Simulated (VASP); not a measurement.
## CO2: single point with PBE

Crystal: CO2.

```
CELL_PARAMETERS angstrom
6.12163 0.00000 0.00000
0.00000 6.12163 0.00000
0.00000 0.00000 6.12163
ATOMIC_POSITIONS crystal
C 0.00000 0.00000 0.00000
C 0.50000 0.00000 0.50000
C 0.50000 0.50000 0.00000
C 0.00000 0.50000 0.50000
O 0.11148 0.11148 0.11148
O 0.38852 0.88852 0.61148
O 0.61148 0.38852 0.88852
O 0.88852 0.61148 0.38852
O 0.88852 0.88852 0.88852
O 0.61148 0.11148 0.38852
O 0.38852 0.61148 0.11148
O 0.11148 0.38852 0.61148
```

| Quantity | Value |
| --- | --- |
| Program | VASP 6.6.1 |
| Task | single point |
| Functional | PBE |
| Potentials or basis | VASP PAW PBE potentials, release 64 (C_h, O_h) |
| Cutoff | 1340 eV |
| k mesh | 4 × 4 × 4 |
| Occupations | gaussian, width 0.05 eV |
| Spin | no spin polarisation |

The pressure is -2.9 GPa. The largest force is 1.200 eV/Å and the band gap on the k mesh is 6.54 eV.

Forces on the atoms (eV/Å):
```
C    0.000  0.000  0.000
C    0.000  0.000  0.000
C    0.000  0.000  0.000
C    0.000  0.000  0.000
O   -0.693 -0.693 -0.693
O    0.693  0.693 -0.693
O   -0.693  0.693  0.693
O    0.693 -0.693  0.693
O    0.693  0.693  0.693
O   -0.693 -0.693  0.693
O    0.693 -0.693 -0.693
O   -0.693  0.693 -0.693
```

Levels at points of the mesh, in eV from the valence-band top:
| k point | band 29 | band 30 | band 31 | band 32 | band 33 | band 34 | band 35 | band 36 |
| --- | --- | --- | --- | --- | --- | --- | --- | --- |
| (0.00, 0.00, 0.00) | -0.10 | -0.10 | 0.00 | 0.00 | 6.54 | 8.04 | 8.04 | 8.04 |
| (0.50, 0.00, 0.00) | -0.16 | -0.16 | -0.04 | -0.04 | 7.79 | 7.79 | 7.98 | 7.98 |
| (0.50, 0.50, 0.00) | -0.15 | -0.15 | -0.15 | -0.15 | 7.96 | 7.96 | 7.96 | 7.96 |
| (0.50, 0.50, 0.50) | -0.17 | -0.17 | -0.17 | -0.17 | 8.00 | 8.00 | 8.00 | 8.00 |

Run time: 15 min on 1 thread of AMD EPYC 7R13 Processor (Zen 3), with other jobs on the host, peak memory 1.1 GiB.

Caveat: this functional lacks dispersion, which holds the molecules together, so the pressure and a relaxed volume are unreliable; forces of over 1 eV/Å act on the atoms, so gaps and moduli don't describe the material at rest. A hybrid or GW would open this gap; PBE tends to underestimate it.
